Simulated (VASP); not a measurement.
Here is a VASP 6.6.1 calculation.

File INCAR:

```
  PREC = Accurate
  ENCUT = 420
  EDIFF = 1E-6
  ISMEAR = 0
  SIGMA = 0.02
  LREAL = F
  LASPH = T
  NELM = 120
  ALGO = Normal
  ISIF = 2
  LWAVE = F
  LCHARG = F
  LDIPOL = T
  IDIPOL = 3
  DIPOL = 0.5 0.5 0.497
  GGA = PE
  IVDW = 12
  NBANDS = 13
  GGA_COMPAT = F
  NELMDL = -8
```

The input KPOINTS:

```
Automatic mesh
0
Gamma
  9 9 1
```

POSCAR

```
BAsH2
1.0
    3.4900000000      0.0000000000      0.0000000000
   -1.7450000000      3.0224286592      0.0000000000
    0.0000000000      0.0000000000     32.0000000000
B As H
1 1 2
Direct
    0.3333333333      0.6666666667      0.5085873387
    0.6666666667      0.3333333333      0.4905867429
    0.3333333333      0.6666666667      0.5449750941
    0.6666666667      0.3333333333      0.4445688441
```

Potentials or basis: VASP PAW PBE potentials, release 64 (B, As, H).

The run is started by

```bash
$ cat potpaw_PBE.64/B/POTCAR potpaw_PBE.64/As/POTCAR potpaw_PBE.64/H/POTCAR > POTCAR
$ mpirun -np 1 vasp_std > vasp.out
```

Q: What does it give for the largest force?

A: 1.108 eV/Å.

Q: What does it give for the dispersion energy per atom?

A: -0.089 eV.

Forces on the atoms (eV/Å):
```
B    0.000  0.000 -0.879
As   0.000  0.000  0.974
H    0.000  0.000  1.013
H    0.000  0.000 -1.108
```

The PBE+D3(BJ) single point behind this (4 atoms in its input) took 94 s on one MPI rank of Intel Xeon 8481C. The host was shared, so the time is rough.
